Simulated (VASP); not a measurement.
Wanted: the native input for a VASP 6.6.1 run.

```yaml
Task: single point
Functional: PBE
Potentials_or_basis: VASP PAW PBE potentials, release 64 (Bi_d, Te)
Cutoff: 500 eV
k_mesh: 3 × 3 × 3
Occupations: gaussian, width 0.2 eV
Spin: no spin polarisation
Dipole_correction: no
Further_INCAR_settings: ALGO = Normal; EDIFF = 1e-06; NBANDS = 39
```

The structure of Bi2Te5 lies in POSCAR:

```
Bi2Te5
1.0
   -4.1558389526      4.1558389526      3.9885918969
    4.1558389526     -4.1558389526      3.9885918969
    4.1558389526      4.1558389526     -3.9885918969
Bi Te
2 5
Direct
    0.2500000000      0.7500000000      0.5000000000
    0.7500000000      0.2500000000      0.5000000000
    0.6949597227      0.2043439471      0.8993036698
    0.3050402773      0.7956560529      0.1006963302
    0.7956560529      0.6949597227      0.4906157757
    0.2043439471      0.3050402773      0.5093842243
    0.0000000000      0.0000000000      0.0000000000
```

The input as run:

INCAR

```
SYSTEM = Bi2Te5
  PREC = Accurate
  ENCUT = 500
  EDIFF = 1E-6
  ISMEAR = 0
  SIGMA = 0.2
  LREAL = .FALSE.
  LASPH = .TRUE.
  NELM = 120
  ALGO = Normal
  ISIF = 2
  LWAVE = .FALSE.
  LCHARG = .FALSE.
  GGA = PE
  NBANDS = 39
  GGA_COMPAT = .FALSE.
```

KPOINTS

```
regular mesh
0
G
  3 3 3
  0 0 0
```

Potentials or basis: VASP PAW PBE potentials, release 64 (Bi_d, Te).

The run is started by

```console
$ cat potpaw_PBE.64/Bi_d/POTCAR potpaw_PBE.64/Te/POTCAR > POTCAR
$ mpirun -np 1 vasp_std > vasp.out
```

It gave:

| Item | Value |
| --- | --- |
| Pressure | 0.0 GPa |
| Largest force | 0.036 eV/Å |
| Band gap on the k mesh | 0.16 eV (least direct gap 0.45 eV) |

Caveat: spin-orbit coupling is left out, which moves the levels of the heavy elements.

Wall time 110 s on 1 thread of Intel(R) Xeon(R) Processor (Emerald Rapids) (shared host), peak memory 0.4 GiB.
